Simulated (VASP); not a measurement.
# BeTe: single point with PBEsol

BeTe:

```
CELL_PARAMETERS angstrom
3.29927 0.00000 0.00000
0.00000 3.29927 0.00000
0.00000 0.00000 3.29927
ATOMIC_POSITIONS crystal
Be 0.00000 0.00000 0.00000
Te 0.50000 0.50000 0.50000
```

This cell differs from its parent crystal: Sr replaced by Be, lengths x 0.822, strained.

```json
{
  "Program": "VASP 6.6.1",
  "Task": "single point",
  "Functional": "PBEsol",
  "Potentials or basis": "VASP PAW PBE potentials, release 64 (Be, Te)",
  "Cutoff": "520 eV",
  "k mesh": "6 × 6 × 6",
  "Occupations": "gaussian, width 0.1 eV",
  "Spin": "no spin polarisation"
}
```

- Pressure: 0.7 GPa
- Band gap on the k mesh: zero (bands 4 and 5 overlap by 2.78 eV)

Levels at points of the mesh, in eV from the Fermi level:
| k point | band 1 | band 2 | band 3 | band 4 | band 5 | band 6 | band 7 | band 8 |
| --- | --- | --- | --- | --- | --- | --- | --- | --- |
| (0.00, 0.00, 0.00) | -14.54 | -1.33 | -1.33 | -1.33 | 0.95 | 3.91 | 3.91 | 8.63 |
| (0.50, 0.00, 0.00) | -12.81 | -8.09 | 0.90 | 0.90 | 3.08 | 3.73 | 3.73 | 5.01 |
| (0.50, 0.50, 0.00) | -11.00 | -6.32 | -6.32 | -2.55 | 2.30 | 5.18 | 6.26 | 6.26 |
| (0.50, 0.50, 0.50) | -9.32 | -4.07 | -4.07 | -4.07 | -0.91 | -0.91 | -0.91 | 0.86 |

Wall time 6.4 s on 1 thread of AMD EPYC 9R45 96-Core Processor (Zen 5), with other jobs on the host, peak memory 0.13 GiB.

Caveat: the cell differs from its parent crystal (Sr replaced by Be, lengths x 0.822, strained); the PAW data sets were made with another functional, which shifts forces and pressure a little; spin-orbit coupling is left out, which moves the levels of the heavy elements.
